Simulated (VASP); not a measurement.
Wanted: the native input for a VASP 6.6.1 run.

| Item | Value |
| --- | --- |
| Task | single point |
| Functional | PBE |
| Potentials or basis | VASP PAW PBE potentials, release 64 (Co, W_sv, Ni) |
| Cutoff | 400 eV |
| k mesh | 1 × 1 × 1, shifted |
| Occupations | fermi-dirac, width 0.2809 eV |
| Spin | no spin polarisation |
| Dipole correction | no |
| Mended | yes |
| Further INCAR settings | LREAL = Auto; ALGO = Normal; EDIFF = 1e-06; NBANDS = 119; ISYM = -1 |

The structure of Co14NiW5 lies in POSCAR:

```
Co14NiW5
1.0
    6.4067140000     -0.0639040000     -0.2633820000
   -0.0639040000      6.1558140000      0.0545630000
   -0.2633820000      0.0545630000      6.6380590000
Co W Ni
14 5 1
Direct
    0.7606318146      1.0235723590      0.5531286405
    0.5227186522      0.2683215274      0.6255594077
    0.2518914093      0.4622198057      0.8332517930
    0.3253719412      0.3900819642      0.1459331817
    0.5537091078      0.6328767173      0.5474198647
    0.5712923264      0.0335090745      0.2096885189
    0.3193517811      0.7686520298      0.1053814903
    0.9268759222      0.1737581695      0.9270037623
   -0.0314629091      0.5811109694      0.0748374002
    0.6092502033      0.3763925551      1.0113440435
    0.3518974311      0.9717204423      0.4328821824
    0.6699489676      0.7067420175      0.2155492342
    0.8545542640      0.5233749706      0.6788201645
    0.1960470415      0.1283192133      0.7804186104
    0.1597085611      0.6181507670      0.3983444859
    0.0657880161      0.8404159184      0.7532218026
    0.6416335646      0.9234055728      0.8670160891
    1.0128087063      0.9713371533      0.2237904956
    0.7690371658      0.3722974260      0.3538999702
    0.0501983776      0.2242578664      0.4789722669
```

The input as run:

INCAR

```
ALGO = Normal ; EDIFF = 1E-6
ENCUT = 400 ; GGA = PE
GGA_COMPAT = False ; ISIF = 2
ISMEAR = -1 ; ISYM = -1
LASPH = True ; LCHARG = False
LREAL = Auto ; LWAVE = False
NBANDS = 119 ; NELM = 120
PREC = Accurate ; SIGMA = 0.2809
```

KPOINTS

```
explicit points
1
Reciprocal
  0.25000000   0.25000000   0.25000000 1
```

Potentials or basis: VASP PAW PBE potentials, release 64 (Co, W_sv, Ni).

The run is started by

```bash
$ cat potpaw_PBE.64/Co/POTCAR potpaw_PBE.64/W_sv/POTCAR potpaw_PBE.64/Ni/POTCAR > POTCAR
$ mpirun -np 1 vasp_std > vasp.out
```

Results of the run:

* Pressure: 6.7 GPa
* Largest force: 8.152 eV/Å

Caveat: atoms lie so close that the PAW spheres overlap strongly, which falsifies energies and pressures; the atoms stand as in a frame of molecular dynamics; the run has no spin polarisation.

Wall time 3.5 min on 1 thread of AMD EPYC 7R13 (shared host), peak memory 0.25 GiB.
